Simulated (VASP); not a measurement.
Here is a VASP 6.6.1 calculation.

Contents of INCAR:

```
  PREC = Accurate
  ENCUT = 600
  EDIFF = 1E-6
  ISMEAR = -1
  SIGMA = 0.1
  LREAL = False
  LASPH = True
  NELM = 120
  ALGO = Normal
  ISIF = 2
  LWAVE = False
  LCHARG = True
  LELF = True
  LVHAR = True
  NBANDS = 33
  GGA_COMPAT = False
```

File KPOINTS:

```
Automatic mesh
0
Gamma
  5 5 8
```

POSCAR

```
TaN
1.0
    5.1960000000      0.0000000000      0.0000000000
   -2.5980000000      4.4998680000      0.0000000000
    0.0000000000      0.0000000000      2.9110000000
Ta N
3 3
Direct
    0.3333333333      0.6666666667      0.5000000000
    0.6666666667      0.3333333333      0.5000000000
    0.0000000000      0.0000000000      0.0000000000
    0.3928500000      0.0000000000      0.0000000000
    0.6071500000      0.6071500000      0.0000000000
    0.0000000000      0.3928500000      0.0000000000
```

Potentials or basis: VASP PAW LDA potentials, release 64 (Ta_pv, N).

The run is started by

```bash
$ cat potpaw_LDA.64/Ta_pv/POTCAR potpaw_LDA.64/N/POTCAR > POTCAR
$ mpirun -np 1 vasp_std > vasp.out
```

Task: Predict the pressure.

Result: -8.3 GPa.

Task: Estimate the largest force.

Result: 0.060 eV/Å.

Stress tensor (GPa, compression positive):
```
 -7.44   0.00   0.00
  0.00  -7.44   0.00
  0.00   0.00 -10.12
```

Caveat: the cell stands under tension.

The LDA single point behind this (6 atoms in its input) took 77 s of wall time on one MPI rank of Intel Xeon 8481C. The host was shared with other jobs.
